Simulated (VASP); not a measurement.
Set up this calculation in VASP 6.6.1, as the native input.

- Task: single point
- Functional: PBE
- Potentials or basis: VASP PAW PBE potentials, release 64 (Si, Mo_sv)
- Cutoff: 400 eV
- k mesh: 10 × 10 × 1
- Occupations: methfessel-paxton, width 0.1 eV
- Spin: no spin polarisation
- Dipole correction: yes
- Further INCAR settings: ALGO = Normal; EDIFF = 1e-06; NBANDS = 31; NELMDL = -8

The structure of Si2Mo lies in POSCAR:

```
Si2Mo
1.0
    3.2165956294      0.0000000000      0.0000000000
    0.0000000000      3.2165956294      0.0000000000
    0.0000000000      0.0000000000     23.3256473995
Si Mo
4 2
Direct
    0.0000000000      0.0000000000      0.2572275872
    0.0000000000      1.0000000000      0.3651076472
    0.5000000000      0.5000000000      0.4215422267
    0.5000000000      0.5000000000      0.5385628134
    0.5000000000      0.5000000000      0.3083916703
    0.0000000000      0.0000000000      0.4762780091
```

The input as run:

INCAR

```
ALGO     = Normal         # electronic algorithm
DIPOL    = 0.5 0.5 0.395
EDIFF    = 1E-6           # SCF threshold, eV
ENCUT    = 400            # plane-wave cutoff, eV
GGA      = PE             # functional
GGA_COMPAT= False        
IDIPOL   = 3            
ISIF     = 2              # what is computed and relaxed
ISMEAR   = 1              # smearing method
LASPH    = True           # aspherical terms in the spheres
LCHARG   = False          # write CHGCAR
LDIPOL   = True         
LREAL    = False          # projectors in reciprocal space
LWAVE    = False          # write WAVECAR
NBANDS   = 31             # bands
NELM     = 120            # most SCF steps
NELMDL   = -8           
PREC     = Accurate       # precision mode
SIGMA    = 0.1            # smearing width, eV
```

KPOINTS

```
k-points
0
Gamma
  10 10 1
```

Potentials or basis: VASP PAW PBE potentials, release 64 (Si, Mo_sv).

The run is started by

```sh
$ cat potpaw_PBE.64/Si/POTCAR potpaw_PBE.64/Mo_sv/POTCAR > POTCAR
$ mpirun -np 1 vasp_std > vasp.out
```

It gave:

```yaml
Largest_force: 1.185 eV/Å
Band_gap_on_the_k_mesh: zero (bands 22 and 23 overlap by 0.57 eV)
```

Run time: 4.4 min on 1 thread of Intel Xeon 8481C (shared host), peak memory 0.33 GiB.
